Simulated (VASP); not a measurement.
# SiO2 (P4_32_12) in VASP: single point with LDA

Aim: the single point of SiO2 with LDA.

All numbers are computed with VASP 6.6.1; they aren't measurements. Logs are shortened: lines on timing, memory, paths and dates and some standing lists are left out, and cuts for length are marked.

**1. The cell of the first run**

Symmetry: P4_32_12, No. 96, tetragonal system. The conventional cell has a = 4.941 Å, b = 4.941 Å, c = 6.860 Å, α = 90.00°, β = 90.00°, γ = 90.00°. Si (site symmetry 2) has 4 O at 1.61 Å within 2.1 Å. O (site symmetry 1) has 2 Si at 1.61 Å within 2.1 Å.

**2. Single point, LDA**

The input, INCAR:

```
SYSTEM = SiO2
ALGO = Normal
EDIFF = 1E-7
ENCUT = 520
GGA = CA
ISIF = 2
ISMEAR = 0
LASPH = .True.
LCHARG = .False.
LREAL = .False.
LWAVE = .False.
NBANDS = 44
NELM = 100
PREC = Accurate
SIGMA = 0.02
```

The input, KPOINTS:

```
k-points
0
Gamma
  6 6 4
  0 0 0
```

The input, POSCAR:

```
SiO2
1.0
    4.9405297394      0.0000000000      0.0000000000
    0.0000000000      4.9405297394      0.0000000000
    0.0000000000      0.0000000000      6.8596011744
Si O
4 8
Direct
    0.8048597409      0.8048597409      0.5000000000
    0.6951402591      0.3048597409      0.2500000000
    0.1951402591      0.1951402591      0.0000000000
    0.3048597409      0.6951402591      0.7500000000
    0.2628906942      0.3857667448      0.8162028582
    0.1142332552      0.7628906942      0.5662028582
    0.7371093058      0.6142332552      0.3162028582
    0.8857667448      0.2371093058      0.0662028582
    0.7628906942      0.1142332552      0.4337971418
    0.6142332552      0.7371093058      0.6837971418
    0.2371093058      0.8857667448      0.9337971418
    0.3857667448      0.2628906942      0.1837971418
```

Potentials or basis: VASP PAW LDA potentials, release 64 (Si, O).

Started as:

```bash
> cat potpaw_LDA.64/Si/POTCAR potpaw_LDA.64/O/POTCAR > POTCAR
> mpirun -np 1 vasp_std > vasp.out
```

OUTCAR:

```text
SYSTEM = SiO2
   EDIFF = 1E-7
   ENCUT = 520
   GGA = CA
   ISIF = 2
   ISMEAR = 0
   LASPH = .True.
   LREAL = .False.
   NELM = 100
   PREC = Accurate

 ion  position               nearest neighbor table
   1  0.805  0.805  0.500-   6 1.61   9 1.61   7 1.61  10 1.61   2 3.06   4 3.06   2 3.06   4 3.06

   2  0.695  0.305  0.250-   7 1.61  12 1.61   9 1.61   8 1.61   1 3.06   3 3.06   1 3.06   3 3.06

   3  0.195  0.195  0.000-   8 1.61  11 1.61   5 1.61  12 1.61   2 3.06   4 3.06   4 3.06   2 3.06

   4  0.305  0.695  0.750-   5 1.61  10 1.61   6 1.61  11 1.61   1 3.06   3 3.06   3 3.06   1 3.06

   5  0.263  0.386  0.816-   4 1.61   3 1.61
   6  0.114  0.763  0.566-   1 1.61   4 1.61
   7  0.737  0.614  0.316-   2 1.61   1 1.61
   8  0.886  0.237  0.066-   3 1.61   2 1.61
   9  0.763  0.114  0.434-   1 1.61   2 1.61
  10  0.614  0.737  0.684-   4 1.61   1 1.61
  11  0.237  0.886  0.934-   3 1.61   4 1.61
  12  0.386  0.263  0.184-   2 1.61   3 1.61

  LATTYP: Found a simple tetragonal cell.
 ALAT       =     4.9405297394
 C/A-ratio  =     1.3884343453

  Lattice vectors:

 A1 = (   4.9405297394,   0.0000000000,   0.0000000000)
 A2 = (   0.0000000000,   4.9405297394,   0.0000000000)
 A3 = (   0.0000000000,   0.0000000000,   6.8596011744)

Analysis of symmetry for initial positions (statically):
=====================================================================
 Subroutine PRICEL returns:
 Original cell was already a primitive cell.

 Routine SETGRP: Setting up the symmetry group for a
 simple tetragonal supercell.

 Subroutine GETGRP returns: Found  8 space group operations
 (whereof  2 operations were pure point group operations)
 out of a pool of 16 trial point group operations.

The static configuration has the point symmetry C_2 .
 The point group associated with its full space group is D_4 .

Analysis of symmetry for dynamics (positions and initial velocities):
=====================================================================
 Subroutine PRICEL returns:
 Original cell was already a primitive cell.

 Routine SETGRP: Setting up the symmetry group for a
 simple tetragonal supercell.

 Subroutine GETGRP returns: Found  8 space group operations
 (whereof  2 operations were pure point group operations)
 out of a pool of 16 trial point group operations.

[... 125 lines left out ...]
   IBRION =     -1    ionic relax: 0-MD 1-quasi-New 2-CG
   NFREE  =      0    steps in history (QN), initial steepest desc. (CG)
   ISIF   =      2    stress and relaxation
   ISYM   =      2    0-nonsym 1-usesym 2-fastsym
   POTIM  = 0.5000    time-step for ionic-motion
   TEBEG  =    0.0;   TEEND  =   0.0 temperature during run
   PSTRESS=    0.0 pullay stress
   NELECT =      64.0000    total number of electrons
   NUPDOWN=      -1.0000    fix difference up-down
   EMIN   =  10.00;   EMAX   =-10.00  energy-range for DOS
   EFERMI =   0.00;   METHOD = LEGACY
   ISMEAR =     0;   SIGMA  =   0.02  broadening in eV -4-tet -1-fermi 0-gaus
   EFERMI_NEDOS =   21; number of points for ismear=-14 and -15
   IALGO  =     38    algorithm
   IMIX   =      4    mixing-type and parameters
     AMIX     =   0.40;   BMIX     =  1.00
     AMIX_MAG =   1.60;   BMIX_MAG =  1.00
  volume/ion in A,a.u.               =      13.95        94.16
  Fermi-wavevector in a.u.,A,eV,Ry     =   1.188100  2.245183 19.205721  1.411581
  Thomas-Fermi vector in A             =   2.324237
   LORBIT       =      0    0 simple, 1 ext, 2 COOP (PROOUT), +10 PAW based schemes
   GGA     = CA    functional components
   LHFCALC =     F    Hartree Fock is set to
   AEXX    =    0.0000 exact exchange contribution
   IVDW    =     0    specifies the selected vdW correction
   LEPSILON=     F    determine dielectric tensor
   LRPA    =     F    only Hartree local field effects (RPA)
 non-spin polarized calculation
 Gauss-broadening in eV      SIGMA  =   0.02
  energy-cutoff  :      520.00
  volume of cell :      167.43
 maximum number of plane-waves:      4526
 NGX is ok and might be reduce to    40

 number of electron      63.9999989 magnetization

 Free energy of the ion-electron system (eV)
  ---------------------------------------------------
  ext. energy  EPLUGINS =         0.00000000
  ---------------------------------------------------
  free energy    TOTEN  =      -103.74431850 eV

  energy without entropy =     -103.74431850  energy(sigma->0) =     -103.74431850

 E-fermi :   0.1730     XC(G=0):  -9.1457

 val. band max:        0.0584737696   @ k =   0.0000   0.0000   0.0000
 cond. band min:       5.6170213683   @ k =   0.0000   0.0000   0.0000
 fundamental gap:      5.5585475988
 Fermi energy:         0.1730179628

 k-point     1 :       0.0000    0.0000    0.0000
  band No.  band energies     occupation
      1     -19.2183      2.00000
      2     -18.2690      2.00000
      3     -18.2690      2.00000
      4     -17.0422      2.00000
      5     -16.9884      2.00000
      6     -16.9808      2.00000
[... 1117 lines left out ...]
     43      11.2982      0.00000
     44      11.2984      0.00000

 [... further k-points ...]
[... 5 lines left out ...]
  --------------------------------------------------------------------------------------
  -------------------------------------------------------------------------------------
  Total        0.6410973      0.6410973      0.6187891      0.0000000      0.0000000     -0.0000000
  in kB        6.1346338      6.1346338      5.9211670      0.0000000      0.0000000     -0.0000000
  external PRESSURE =       6.0634782 kB  Pullay stress =       0.0000000 kB

 VOLUME and BASIS-vectors are now :
 -----------------------------------------------------------------------------
  energy-cutoff  :      520.00
  volume of cell :      167.43
      direct lattice vectors                 reciprocal lattice vectors
     4.940529739  0.000000000  0.000000000     0.202407445  0.000000000  0.000000000
     0.000000000  4.940529739  0.000000000     0.000000000  0.202407445  0.000000000
     0.000000000  0.000000000  6.859601174     0.000000000  0.000000000  0.145781070

 POSITION                                       TOTAL-FORCE (eV/Angst)
 -----------------------------------------------------------------------------------
      3.97643      3.97643      3.42980         0.019435      0.019435      0.000000
      3.43436      1.50617      1.71490        -0.019435      0.019435      0.000000
      0.96410      0.96410      0.00000        -0.019435     -0.019435      0.000000
      1.50617      3.43436      5.14470         0.019435     -0.019435      0.000000
      1.29882      1.90589      5.59883         0.002875     -0.017973     -0.019374
      0.56437      3.76908      3.88393         0.017973      0.002875     -0.019374
      3.64171      3.03464      2.16903        -0.002875      0.017973     -0.019374
      4.37616      1.17145      0.45413        -0.017973     -0.002875     -0.019374
      3.76908      0.56437      2.97568         0.002875      0.017973      0.019374
      3.03464      3.64171      4.69058         0.017973     -0.002875      0.019374
      1.17145      4.37616      6.40548        -0.002875     -0.017973      0.019374
      1.90589      1.29882      1.26078        -0.017973      0.002875      0.019374
 -----------------------------------------------------------------------------------
    total drift:                               -0.000000      0.000000     -0.000000

  FREE ENERGIE OF THE ION-ELECTRON SYSTEM (eV)
  ---------------------------------------------------
  free  energy   TOTEN  =      -103.7443185035 eV

  energy  without entropy=     -103.7443185035  energy(sigma->0) =     -103.74431850
```

stdout:

```text
POSCAR found type information on POSCAR SiO
 POSCAR found :  2 types and      12 ions
 scaLAPACK will be used
 LDA part: xc-table for (Slater(with rela. corr.)+CA(PZ))
 , standard interpolation
 POSCAR, INCAR and KPOINTS ok, starting setup
 FFT: planning ... GRIDC
 FFT: planning ... GRID_SOFT
 FFT: planning ... GRID
 WAVECAR not read
 entering main loop
```

Run time: 3.2 min. Hardware: 1 thread of Intel Xeon Platinum 8488C (Sapphire Rapids), shared host; peak memory 0.3 GiB.

What came out:

* Free energy: -103.7443 eV
* Pressure: 0.6 GPa
* Largest force: 0.027 eV/Å
* Band gap on the k mesh: 5.56 eV

Forces on the atoms (eV/Å):
```
Si   0.019  0.019  0.000
Si  -0.019  0.019  0.000
Si  -0.019 -0.019  0.000
Si   0.019 -0.019  0.000
O    0.003 -0.018 -0.019
O    0.018  0.003 -0.019
O   -0.003  0.018 -0.019
O   -0.018 -0.003 -0.019
O    0.003  0.018  0.019
O    0.018 -0.003  0.019
O   -0.003 -0.018  0.019
O   -0.018  0.003  0.019
```

A k mesh can miss the band edges.
